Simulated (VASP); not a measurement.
CoPtO2: single point with PBE

The system is CoPtO2.

```
Co Pt O
1.0
     1.50076    0.86646    6.31154
    -1.50076    0.86646    6.31154
     0.00000   -1.73293    6.31154
Co Pt O
1 1 2
Direct
  0.50000 0.50000 0.50000
  0.00000 0.00000 0.00000
  0.88776 0.88776 0.88776
  0.11224 0.11224 0.11224
```

| Item | Value |
| --- | --- |
| Program | VASP 6.6.1 |
| Task | single point |
| Functional | PBE |
| Potentials or basis | VASP PAW PBE potentials, release 64 (Co, Pt, O) |
| Cutoff | 600 eV |
| k mesh | 12 × 12 × 12 |
| Occupations | fermi-dirac, width 0.05 eV |
| Spin | no spin polarisation |

```yaml
Pressure: -25.9 GPa
Largest_force: 0.238 eV/Å
Band_gap_on_the_k_mesh: zero (an odd number of electrons rules out a gap without spin polarisation)
```

Forces on the atoms (eV/Å):
```
Co   0.000  0.000  0.000
Pt   0.000  0.000  0.000
O    0.000  0.000 -0.238
O    0.000  0.000  0.238
```

Stress tensor (GPa, compression positive):
```
-22.73   0.00   0.00
  0.00 -22.73   0.00
  0.00   0.00 -32.17
```

Levels at points of the mesh, in eV from the Fermi level:
| k point | band 13 | band 14 | band 15 | band 16 | band 17 | band 18 | band 19 | band 20 |
| --- | --- | --- | --- | --- | --- | --- | --- | --- |
| (0.00, 0.00, 0.00) | -1.41 | -1.21 | -1.21 | -1.10 | 1.55 | 1.55 | 1.91 | 5.60 |
| (0.50, 0.00, 0.00) | -0.86 | -0.69 | -0.08 | 0.79 | 0.88 | 1.17 | 2.73 | 5.78 |
| (0.50, 0.50, 0.00) | -0.86 | -0.73 | -0.08 | -0.05 | 1.46 | 1.68 | 2.76 | 6.27 |
| (0.50, 0.50, 0.50) | -1.30 | -0.61 | -0.61 | -0.60 | 1.27 | 1.27 | 3.17 | 4.21 |

Run time: 31 min on 1 thread of Oxide Virtual Turin-like Processor, on a shared host, peak memory 0.57 GiB.

Caveat: the stress differs along the axes, from -32 to -23 GPa; spin-orbit coupling is left out, which moves the levels of the heavy elements; an odd number of electrons without spin polarisation forces a metal; a magnetic or distorted state may lie lower; the run has no spin polarisation; semilocal functionals often make such compounds metallic where correlation or magnetic order opens a gap, which also shifts bond lengths. With open d or f shells a metallic result of PBE can be an artefact of self-interaction; +U or a hybrid may open a gap.
